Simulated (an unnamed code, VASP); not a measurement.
**Two plane-wave programs on GdN**

```
CELL_PARAMETERS angstrom
0.00000 2.61177 3.50074
2.34012 0.00000 3.50074
2.34012 2.61177 0.00000
ATOMIC_POSITIONS crystal
Gd 0.36566 0.36566 0.63434
N 0.73782 0.73782 0.26218
```

Alike in both runs: task relaxation of cell and atoms; functional PBE; k mesh 5 × 5 × 5; occupations gaussian, width 0.15 eV; collinear spin.

```csv
,VASP,unnamed code
version,VASP 6.6.1,unnamed code
potentials or method,"VASP PAW PBE potentials, release 64 (Gd, N), cutoff 600 eV","scalar-relativistic, plane waves, PAW"
valence electrons in the cell,23,23
```

The unnamed code gave:

```
gap on the k mesh at the Fermi level, each at its own relaxed structure (eV) : none
net moment per atom (μB)                                                     : 3.50
size of the moment on the site where the two differ most (μB)                : 6.84
relaxed volume (Å³/atom)                                                     : 15.52
relaxed cell length with the largest relative difference (Å)                 : 3.535
```

**Question.** Which values does VASP return?

**Answer.** gap on the k mesh at the Fermi level, each at its own relaxed structure (eV): none; net moment per atom (μB): 3.50; size of the moment on the site where the two differ most (μB): 6.80; relaxed volume (Å³/atom): 15.54; relaxed cell length with the largest relative difference (Å): 3.538.

Site moments also hang on the region over which each program counts them. A gap of «none» marks a metal or a gap that the smearing closes.

The k mesh is coarse, so the values compare programs but aren't converged. Spin-orbit coupling is off throughout. Noted on VASP's run: the volume moved by over 15 %.

Time and hardware:

- unnamed code: 79 s of wall time on 1 thread of an Intel Xeon Platinum 8259CL (Skylake/Cascade Lake), started by `dft run input.yaml --threads 1 --pin off --max-ram 2560MiB --backend cpu --events-out ev --progress --plain --runs-dir out`.

Each time is that of a single run on a shared host, so it is rough. The unnamed code's time covers its whole relaxation, of 13 steps. The unnamed code was a development build.
